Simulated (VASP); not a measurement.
Wanted: the native input for a VASP 6.6.1 run.

```yaml
Task: single point
Functional: PBE
Potentials_or_basis: VASP PAW PBE potentials, release 64 (Ni, O)
Cutoff: 520 eV
k_mesh: 19 × 19 × 19
Occupations: fermi-dirac, width 0.0612256 eV
Spin: no spin polarisation
Dipole_correction: no
Further_INCAR_settings: ALGO = Normal; EDIFF = 1e-07; NBANDS = 20
```

The structure of Ni2O (antifluorite type) lies in POSCAR:

```
Ni2O
1.0
    0.0000000000      2.4934879508      2.4934879508
    2.4934879508      0.0000000000      2.4934879508
    2.4934879508      2.4934879508      0.0000000000
Ni O
2 1
Direct
    0.2500000000      0.2500000000      0.2500000000
    0.7500000000      0.7500000000      0.7500000000
    0.0000000000      0.0000000000      0.0000000000
```

The input as run:

INCAR

```
SYSTEM = Ni2O
PREC = Accurate ; ENCUT = 520
EDIFF = 1E-7 ; ISMEAR = -1
SIGMA = 0.06122561905347299 ; LREAL = .FALSE.
LASPH = .TRUE. ; NELM = 60
ALGO = Normal ; ISIF = 2
LWAVE = .FALSE. ; LCHARG = .FALSE.
GGA = PE ; NBANDS = 20
```

KPOINTS

```
Automatic mesh
0
G
  19 19 19
  0 0 0
```

Potentials or basis: VASP PAW PBE potentials, release 64 (Ni, O).

Command:

```sh
$ cat potpaw_PBE.64/Ni/POTCAR potpaw_PBE.64/O/POTCAR > POTCAR
$ mpirun -np 1 vasp_std > vasp.out
```

Results of the run:

The pressure is 3.3 GPa. The band gap on the k mesh is zero (bands 13 and 14 overlap by 0.39 eV).

Caveat: the cell stands under pressure; the run has no spin polarisation.

Wall time 4.3 min on 1 thread of Intel Xeon 8259CL (shared host), peak memory 0.26 GiB.
